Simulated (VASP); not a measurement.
Ga2Ge2Se3, 7 atoms in the cell. It takes space group R-3m (No. 166, trigonal). Conventional cell: a = 7.211 Å, b = 7.211 Å, c = 12.191 Å, α = 90.00°, β = 90.00°, γ = 120.00°. Within 3.3 Å of Ga (site symmetry 3m) lie 3 Se at 2.54 Å and 1 Ge at 2.61 Å. Within 3.4 Å of Ge (site symmetry -3m) lie 2 Ga at 2.61 Å. Ge (site symmetry -3m) has 6 Se at 2.91 Å and 2 Ga at 3.48 Å within 3.8 Å. Se (site symmetry 2/m) has 2 Ga at 2.54 Å and 2 Ge at 2.91 Å within 3.3 Å. The cell was generated, and may not be a known phase.

| Quantity | Value |
| --- | --- |
| Program | VASP 6.6.1 |
| Task | single point |
| Functional | PBE |
| Potentials or basis | VASP PAW PBE potentials, release 64 (Ga_d, Ge_d, Se) |
| Cutoff | 500 eV |
| k mesh | 3 × 3 × 3 |
| Occupations | gaussian, width 0.15 eV |
| Spin | no spin polarisation |
| Dipole correction | no |
| Further INCAR settings | ALGO = Normal; EDIFF = 1e-06; NBANDS = 45 |

Potentials or basis: VASP PAW PBE potentials, release 64 (Ga_d, Ge_d, Se).

The run is started by

```sh
$ cat potpaw_PBE.64/Ga_d/POTCAR potpaw_PBE.64/Ge_d/POTCAR potpaw_PBE.64/Se/POTCAR > POTCAR
$ mpirun -np 1 vasp_std > vasp.out
```

Hardware: 1 thread of Intel Xeon 8481C (shared host).

How long does it take, and how much memory?

Run time: 61 s on 1 thread of Intel Xeon 8481C (shared host), peak memory 0.28 GiB. Counts: scf iterations 14, k points 6.
